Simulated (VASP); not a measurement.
# CoH4 (P-1) in VASP: single point with PBE

Aim: the single point of CoH4 with PBE.

Everything below comes from runs of VASP 6.6.1. Logs are shortened: lines on timing, memory, paths and dates and some standing lists are left out, and cuts for length are marked.

## 1. The cell of the first run

The typed cell holds 10 atoms: a = 2.551 Å, b = 2.551 Å, c = 10.730 Å, α = 88.28°, β = 88.21°, γ = 90.00°.

## 2. Single point, PBE

File INCAR:

```
SYSTEM = CoH4
PREC = Accurate
ENCUT = 520
EDIFF = 1E-7
ISMEAR = 0
SIGMA = 0.1
LREAL = .FALSE.
LASPH = .TRUE.
NELM = 100
ALGO = Normal
ISIF = 2
LWAVE = .FALSE.
LCHARG = .FALSE.
GGA = PE
NBANDS = 24
```

File KPOINTS:

```
Automatic mesh
0
G
  14 14 4
  0 0 0
```

File POSCAR:

```
CoH4
1.0
    2.5511680249     -0.0012451617     -0.0070717840
    0.0012147954      2.5511699573     -0.0064649151
    0.3649457717      0.3492152195     10.7185110555
Co H
2 8
Direct
    0.7498368433      0.7618402973      0.7501706613
    0.2501631567      0.2381597027      0.2498293387
    0.7374676980      0.2499754151      0.8441515460
    0.7378235996      0.2262578727      0.3438091923
    0.7625032884      0.2500482297      0.1558488538
    0.7622060228      0.2737101862      0.6561912174
    0.2625323020      0.7500245849      0.1558484540
    0.2621764004      0.7737421273      0.6561908077
    0.2374967116      0.7499517703      0.8441511462
    0.2377939772      0.7262898138      0.3438087826
```

Potentials or basis: VASP PAW PBE potentials, release 64 (Co, H).

Run with:

```console
$ cat potpaw_PBE.64/Co/POTCAR potpaw_PBE.64/H/POTCAR > POTCAR
$ mpirun -np 1 vasp_std > vasp.out
```

OUTCAR:

```text
SYSTEM = CoH4
   PREC = Accurate
   ENCUT = 520
   EDIFF = 1E-7
   ISMEAR = 0
   LREAL = .FALSE.
   LASPH = .TRUE.
   NELM = 100
   ISIF = 2
   GGA = PE

 ion  position               nearest neighbor table
   1  0.750  0.762  0.750-   8 1.63   3 1.63   6 1.63   6 1.63   9 1.63   8 1.63   9 1.63   3 1.63

   2  0.250  0.238  0.250-   4 1.63   7 1.63  10 1.63  10 1.63   5 1.63   4 1.63   5 1.63   7 1.63

   3  0.737  0.250  0.844-   1 1.63   1 1.63
   4  0.738  0.226  0.344-   2 1.63   2 1.63
   5  0.763  0.250  0.156-   2 1.63   2 1.63
   6  0.762  0.274  0.656-   1 1.63   1 1.63
   7  0.263  0.750  0.156-   2 1.63   2 1.63
   8  0.262  0.774  0.656-   1 1.63   1 1.63
   9  0.237  0.750  0.844-   1 1.63   1 1.63
  10  0.238  0.726  0.344-   2 1.63   2 1.63

  LATTYP: Found a triclinic cell.
 ALAT       =     2.5511781302
 B/A-ratio  =     1.4142170975
 C/A-ratio  =     5.1692804700
 COS(alpha) =     0.0006881951
 COS(beta)  =     0.4123062466
 COS(gamma) =     0.7071084634

  Lattice vectors:

 A1 = (  -2.5511680249,   0.0012451617,   0.0070717840)
 A2 = (  -2.5499532295,   2.5524151190,   0.0006068689)
 A3 = (  -5.4697114123,  -5.4490648107, -10.6914376573)

Analysis of symmetry for initial positions (statically):
=====================================================================
 Subroutine PRICEL returns:
 Original cell was already a primitive cell.

 Routine SETGRP: Setting up the symmetry group for a
 triclinic supercell.

 Subroutine GETGRP returns: Found  2 space group operations
 (whereof  2 operations were pure point group operations)
 out of a pool of  2 trial point group operations.

The static configuration has the point symmetry S_2 .

Analysis of symmetry for dynamics (positions and initial velocities):
=====================================================================
 Subroutine PRICEL returns:
 Original cell was already a primitive cell.

 Routine SETGRP: Setting up the symmetry group for a
 triclinic supercell.

 Subroutine GETGRP returns: Found  2 space group operations
 (whereof  2 operations were pure point group operations)
 out of a pool of  2 trial point group operations.

The dynamic configuration has the point symmetry S_2 .

 Subroutine INISYM returns: Found  2 space group operations
 (whereof  2 operations are pure point group operations),
 and found     1 'primitive' translations

----------------------------------------------------------------------------------------

                                     Primitive cell

  volume of cell :      69.7734

  direct lattice vectors                    reciprocal lattice vectors
     2.551168025 -0.001245162 -0.007071784     0.391940239 -0.000220430 -0.013337669
     0.001214795  2.551169957 -0.006464915     0.000155886  0.391944573 -0.012775086
     0.364945772  0.349215220 10.718511056     0.000258686  0.000236258  0.093280035

  length of vectors
     2.551178130  2.551178438 10.730406140     0.392167174  0.392152745  0.093280693

  position of ions in fractional coordinates (direct lattice)
     0.749836843  0.761840297  0.750170661
     0.250163157  0.238159703  0.249829339
     0.737467698  0.249975415  0.844151546
     0.737823600  0.226257873  0.343809192
     0.762503288  0.250048230  0.155848854
     0.762206023  0.273710186  0.656191217
     0.262532302  0.750024585  0.155848454
     0.262176400  0.773742127  0.656190808
     0.237496712  0.749951770  0.844151146
     0.237793977  0.726289814  0.343808783

  ion indices of the primitive-cell ions
   primitive index   ion index
                 1           1
                 2           2
                 3           3
                 4           4
                 5           5
                 6           6
                 7           7
                 8           8
                 9           9
                10          10

----------------------------------------------------------------------------------------

 KPOINTS: Automatic mesh

Automatic generation of k-mesh.
 Grid dimensions read from file:
 generate k-points for:   14   14    4

 Generating k-lattice:

  Cartesian coordinates                     Fractional coordinates (reciprocal lattice)
     0.027995731 -0.000015745 -0.000952691     0.071428571  0.000000000 -0.000000000
     0.000011135  0.027996041 -0.000912506     0.000000000  0.071428571  0.000000000
     0.000064671  0.000059064  0.023320009    -0.000000000  0.000000000  0.250000000

  Length of vectors
     0.028011941  0.028010910  0.023320173

  Shift w.r.t. Gamma in fractional coordinates (k-lattice)
     0.000000000  0.000000000  0.000000000

 Subroutine IBZKPT returns following result:
 ===========================================

 Found    396 irreducible k-points:

 Following reciprocal coordinates:
            Coordinates               Weight
  0.000000  0.000000  0.000000      1.000000
  0.071429  0.000000  0.000000      2.000000
  0.142857 -0.000000  0.000000      2.000000
  0.214286 -0.000000  0.000000      2.000000
  0.285714  0.000000  0.000000      2.000000
  0.357143 -0.000000  0.000000      2.000000
[... 16 lines left out ...]
  0.000000  0.142857 -0.000000      2.000000
  0.071429  0.142857 -0.000000      2.000000
 [... further k-points ...]
   k-points           NKPTS =    396   k-points in BZ     NKDIM =    396   number of bands    NBANDS=     24
   number of dos      NEDOS =    301   number of ions     NIONS =     10
   total plane-waves  NPLWV =  32000
   dimension x,y,z NGX =    20 NGY =   20 NGZ =   80
   dimension x,y,z NGXF=    40 NGYF=   40 NGZF=  160
   ions per type =               2   8
   NGX,Y,Z   is equivalent  to a cutoff of  13.03, 13.03, 12.39 a.u.
   NGXF,Y,Z  is equivalent  to a cutoff of  26.07, 26.07, 24.79 a.u.
 SYSTEM =  CoH4
   PREC   = accura    normal or accurate (medium, high low for compatibility)
   ISTART =      0    job   : 0-new  1-cont  2-samecut
   ICHARG =      2    charge: 1-file 2-atom 10-const
   ISPIN  =      1    spin polarized calculation?
   LNONCOLLINEAR =      F non collinear calculations
   LSORBIT =      F    spin-orbit coupling
   LASPH  =      T    aspherical Exc in radial PAW
   ENCUT  =  520.0 eV  38.22 Ry    6.18 a.u.   4.74  4.74 19.95*2*pi/ulx,y,z
   NELM   =    100;   NELMIN=  2; NELMDL= -5     # of ELM steps
   EDIFF  = 0.1E-06   stopping-criterion for ELM
   LREAL  =      F    real-space projection
   EDIFFG = 0.1E-05   stopping-criterion for IOM
   NSW    =      0    number of steps for IOM
   IBRION =     -1    ionic relax: 0-MD 1-quasi-New 2-CG
   NFREE  =      0    steps in history (QN), initial steepest desc. (CG)
   ISIF   =      2    stress and relaxation
   ISYM   =      2    0-nonsym 1-usesym 2-fastsym
   POTIM  = 0.5000    time-step for ionic-motion
   TEBEG  =    0.0;   TEEND  =   0.0 temperature during run
   PSTRESS=    0.0 pullay stress
   NELECT =      26.0000    total number of electrons
   NUPDOWN=      -1.0000    fix difference up-down
   EMIN   =  10.00;   EMAX   =-10.00  energy-range for DOS
   EFERMI =   0.00;   METHOD = LEGACY
   ISMEAR =     0;   SIGMA  =   0.10  broadening in eV -4-tet -1-fermi 0-gaus
   EFERMI_NEDOS =   21; number of points for ismear=-14 and -15
   IALGO  =     38    algorithm
   IMIX   =      4    mixing-type and parameters
     AMIX     =   0.40;   BMIX     =  1.00
     AMIX_MAG =   1.60;   BMIX_MAG =  1.00
  volume/ion in A,a.u.               =       6.98        47.09
  Fermi-wavevector in a.u.,A,eV,Ry     =   1.178065  2.226220 18.882677  1.387838
  Thomas-Fermi vector in A             =   2.314401
   LORBIT       =      0    0 simple, 1 ext, 2 COOP (PROOUT), +10 PAW based schemes
   GGA     = PE    functional components
   LHFCALC =     F    Hartree Fock is set to
   AEXX    =    0.0000 exact exchange contribution
   IVDW    =     0    specifies the selected vdW correction
   LEPSILON=     F    determine dielectric tensor
   LRPA    =     F    only Hartree local field effects (RPA)
 non-spin polarized calculation
 Gauss-broadening in eV      SIGMA  =   0.10
  energy-cutoff  :      520.00
  volume of cell :       69.77
 maximum number of plane-waves:      1897
   NGX =  9   NGY =  9   NGZ = 39

 number of electron      25.9999988 magnetization

 Free energy of the ion-electron system (eV)
  ---------------------------------------------------
  ext. energy  EPLUGINS =         0.00000000
  ---------------------------------------------------
  free energy    TOTEN  =       -39.51160645 eV

  energy without entropy =      -39.50647342  energy(sigma->0) =      -39.50903994

 E-fermi :   1.6476     XC(G=0):  -9.0224

 val. band max:        1.6250593890   @ k =   0.2143   0.2143   0.5000
 cond. band min:       1.6479498435   @ k =  -0.2143   0.2143   0.5000
 fundamental gap:      0.0228904545
 Fermi energy:         1.6476116677

 k-point     1 :       0.0000    0.0000    0.0000
  band No.  band energies     occupation
      1      -8.9489      2.00000
      2      -8.8251      2.00000
      3      -5.3419      2.00000
      4      -4.9373      2.00000
      5      -2.9778      2.00000
      6      -2.9759      2.00000
[... 16 lines left out ...]
     23      16.7520      0.00000
     24      16.7526      0.00000

 k-point     2 :       0.0714    0.0000    0.0000
  band No.  band energies     occupation
      1      -8.8318      2.00000
      2      -8.7079      2.00000
      3      -5.2841      2.00000
      4      -4.8901      2.00000
      5      -2.9475      2.00000
      6      -2.9454      2.00000
[... 16 lines left out ...]
     23      16.6402      0.00000
     24      16.6585      0.00000
[... 565 lines left out ...]
     23      16.5840      0.00000
     24      16.7047      0.00000

 k-point    24 :       0.0714    0.1429   -0.0000
  band No.  band energies     occupation
      1      -8.3684      2.00000
      2      -8.2446      2.00000
      3      -5.0620      2.00000
      4      -4.7097      2.00000
      5      -2.8306      2.00000
      6      -2.8274      2.00000
[... 16 lines left out ...]
     23      15.2439      0.00000
     24      16.7547      0.00000

 [... further k-points ...]

------------------------ aborting loop because EDIFF is reached ----------------------------------------

  FORCE on cell =-STRESS in cart. coord.  units (eV):
  Direction    XX          YY          ZZ          XY          YZ          ZX
  --------------------------------------------------------------------------------------
  -------------------------------------------------------------------------------------
  Total       -0.2065071     -0.2075090     -0.1100262     -0.0000508     -0.0011154     -0.0007994
  in kB       -4.7419355     -4.7649415     -2.5264853     -0.0011655     -0.0256133     -0.0183565
  external PRESSURE =      -4.0111208 kB  Pullay stress =       0.0000000 kB

 VOLUME and BASIS-vectors are now :
 -----------------------------------------------------------------------------
  energy-cutoff  :      520.00
  volume of cell :       69.77
      direct lattice vectors                 reciprocal lattice vectors
     2.551168025 -0.001245162 -0.007071784     0.391940239 -0.000220430 -0.013337669
     0.001214795  2.551169957 -0.006464915     0.000155886  0.391944573 -0.012775086
     0.364945772  0.349215220 10.718511056     0.000258686  0.000236258  0.093280035

 POSITION                                       TOTAL-FORCE (eV/Angst)
 -----------------------------------------------------------------------------------
      2.18766      2.20462      8.03048        -0.000011     -0.000079      0.000038
      0.72967      0.69452      2.67449         0.000011      0.000079     -0.000038
      2.18978      0.93160      9.04122         0.000023     -0.000019     -0.000477
      2.00806      0.69637      3.67844         0.000013      0.000019     -0.000447
      2.00245      0.69139      1.66346        -0.000015      0.000006      0.000473
      2.18432      0.92648      7.02623        -0.000025     -0.000002      0.000447
      0.72755      1.96754      1.66376        -0.000023      0.000019      0.000477
      0.90927      2.20277      7.02653        -0.000013     -0.000019      0.000447
      0.91487      2.20775      9.04152         0.000015     -0.000006     -0.000473
      0.73301      1.97266      3.67874         0.000025      0.000002     -0.000447
 -----------------------------------------------------------------------------------
    total drift:                               -0.000000      0.000000      0.000000

  FREE ENERGIE OF THE ION-ELECTRON SYSTEM (eV)
  ---------------------------------------------------
  free  energy   TOTEN  =       -39.5116064492 eV

  energy  without entropy=      -39.5064734238  energy(sigma->0) =      -39.50903994
```

Run time: 15 min. Hardware: 1 thread of Intel Xeon 8259CL, shared host; peak memory 0.6 GiB.

What came out:

* Free energy: -39.5116 eV
* Pressure: -0.4 GPa
* Band gap on the k mesh: zero (bands 13 and 14 overlap by 2.61 eV)

Levels at points of the mesh, in eV from the Fermi level:
```tsv
k point	band 11	band 12	band 13	band 14	band 15	band 16
(0.00, 0.00, 0.00)	-1.09	-1.09	-0.39	-0.39	3.87	6.04
(0.50, 0.00, 0.00)	-1.21	-1.21	-0.93	-0.93	1.08	1.08
(0.00, 0.50, 0.00)	-1.21	-1.21	-0.93	-0.93	1.07	1.08
(0.50, 0.50, 0.00)	-1.02	-1.01	-0.06	-0.06	5.34	5.36
(0.00, 0.00, 0.50)	-1.09	-1.09	-0.39	-0.39	4.64	4.64
(0.50, 0.00, 0.50)	-1.21	-1.21	-0.93	-0.93	1.07	1.08
(0.00, 0.50, 0.50)	-1.21	-1.21	-0.93	-0.93	1.07	1.08
(0.50, 0.50, 0.50)	-1.02	-1.02	-0.06	-0.06	5.50	5.51
```

Caveat: the run has no spin polarisation. Spin polarisation is off, so any magnetic state and its effect on volume and gap are missing.

The gap in the log of VASP goes by the Fermi energy; the results here count the filled bands.